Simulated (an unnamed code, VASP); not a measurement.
## In4PN3 in VASP and in the unnamed code

Contents of POSCAR:

```
In4PN3
1.0
   -2.5715841839      2.5715841839      5.0457526691
    2.5715841839     -2.5715841839      5.0457526691
    2.5715841839      2.5715841839     -5.0457526691
N In P
3 4 1
Direct
    0.2500000000      0.7500000000      0.5000000000
    0.5000000000      0.5000000000      0.0000000000
    0.7500000000      0.2500000000      0.5000000000
    0.8596626158      0.4111234247      0.0000000000
    0.1403373842      0.1403373842      0.5514608088
    0.4111234247      0.8596626158      0.0000000000
    0.5888765753      0.5888765753      0.4485391912
    0.0000000000      0.0000000000      0.0000000000
```

The input INCAR.step1:

```
ALGO = Normal
EDIFF = 1E-4
ENCUT = 520
GGA = PE
ISMEAR = -1
LASPH = T
LCHARG = F
LREAL = F
LWAVE = T
NBANDS = 46
NELM = 100
PREC = Accurate
SIGMA = 0.02
```

File INCAR.step2:

```
ALGO = Normal
EDIFF = 1E-6
ENCUT = 520
ISIF = 2
ISMEAR = -1
ISTART = 1
LASPH = T
LCHARG = F
LMIXTAU = T
LREAL = F
LWAVE = F
METAGGA = R2SCAN
NBANDS = 46
NELM = 100
PREC = Accurate
SIGMA = 0.02
```

Contents of KPOINTS:

```
k-points
0
Gamma
  6 6 6
```

Input for the unnamed code:

```yaml
crystal:
  lattice:
    - [-2.5715841839, 2.5715841839, 5.0457526691]
    - [2.5715841839, -2.5715841839, 5.0457526691]
    - [2.5715841839, 2.5715841839, -5.0457526691]
  atoms:
    - { symbol: "N", position: [0.25, 0.75, 0.5] }
    - { symbol: In, position: [0.8596626158, 0.4111234247, 0.0] }
    - { symbol: "N", position: [0.5, 0.5, 0.0] }
    - { symbol: In, position: [0.1403373842, 0.1403373842, 0.5514608088] }
    - { symbol: "N", position: [0.75, 0.25, 0.5] }
    - { symbol: In, position: [0.4111234247, 0.8596626158, 0.0] }
    - { symbol: P, position: [0.0, 0.0, 0.0] }
    - { symbol: In, position: [0.5888765753, 0.5888765753, 0.4485391912] }
kpoints:
  mp_grid: { grid: [6, 6, 6] }
hamiltonian:
  xc: r2scan
scf:
  occupations: { method: fermi_dirac, width: 0.02 }
  n_extra_bands: 6
output:
  forces: true
  stress: true
  eigenvalues: true
```

Alike in both runs: task single point; functional r2SCAN; k mesh 6 × 6 × 6; occupations fermi-dirac, width 0.02 eV; no spin polarisation.

|  | VASP | unnamed code |
| --- | --- | --- |
| version | VASP 6.6.1 | unnamed code |
| potentials or method | VASP PAW PBE potentials, release 64 (N, In_d, P) | plane waves, PAW |
| plane-wave cutoff (eV) | 520 | 500 |
| valence electrons in the cell | 72 | 72 |

The unnamed code gave:

* pressure (GPa): 8.2
* rms of the force components (eV/Å): 0.030

**Question.** Which values does VASP return?

**Answer.** Pressure (GPa): 8.5; rms of the force components (eV/Å): 0.014.

VASP's potentials were made for PBE, not for r2SCAN.

Time and hardware:

|  | VASP | unnamed code |
| --- | --- | --- |
| wall time | not given | 16 s |
| run on | 1 core | 2 threads |
| processor | Intel Xeon 6975P-C (Granite Rapids) | Arm Neoverse V2 |
| launch command | `mpirun -np 1 vasp_std > vasp.out` | `dft run input.yaml --threads 2 --pin off --max-ram 3686MiB --backend cpu --events-out ev --progress --plain --runs-dir out` |

Each time is that of a single run on a shared host, so it is rough. A run may also have computed things that aren't shown. The unnamed code was a development build. These times show the scale of the cost.
